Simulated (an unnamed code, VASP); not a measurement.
# One calculation of MgS, two programs

```xyz
2
Lattice="0.0000 2.7969 2.7969 2.7969 0.0000 2.7969 2.7969 2.7969 0.0000" Properties=species:S:1:pos:R:3 pbc="T T T"
Mg    0.0000    0.0000    0.0000
S     1.3985    1.3985    1.3985
```

Alike in both runs: functional LDA; k mesh 6 × 6 × 6; occupations gaussian, width 0.02 eV; no spin polarisation.

The unnamed code relaxed the structure, and its values are those at the end. VASP's run is a single point on that final structure, the one shown.

|  | VASP | unnamed code |
| --- | --- | --- |
| version | VASP 6.6.1 | unnamed code |
| potentials or method | VASP PAW LDA potentials, release 64 (Mg, S), cutoff 600 eV | scalar-relativistic, plane waves, PAW |
| valence electrons in the cell | 8 | 16 |

VASP gave:

| Property | Result |
| --- | --- |
| gap on the k mesh at the Fermi level (eV) | 3.38 |
| least direct gap on the mesh (eV) | 3.38 |
| pressure (GPa) | -0.3 |

Problem. Which values does the unnamed code return?

Solution. gap on the k mesh at the Fermi level (eV): 3.36; least direct gap on the mesh (eV): 3.36; pressure (GPa): 0.0.

LDA's correlation is that of Perdew and Zunger in VASP and of Perdew and Wang (1992) in the unnamed code. VASP's potentials hold 8 valence electrons a cell and the unnamed code's 16, so a difference there can come from the potentials and not from the codes.

Cost of the runs:

|  | unnamed code | VASP |
| --- | --- | --- |
| wall time | 1.5 s | not given |
| run on | 4 threads | 1 core |
| processor | AMD EPYC 7R43 (Zen 3) | Intel Xeon 6975P-C (Granite Rapids) |
| launch command | `dft run input.yaml --threads 4 --pin off --max-ram 10240MiB --backend cpu --events-out ev --progress --plain --runs-dir out` | `mpirun -np 1 vasp_std > vasp.out` |

Each run was timed once on a host shared with other jobs, which can slow it. The unnamed code's time covers its whole relaxation, of 4 steps. The unnamed code was a development build.
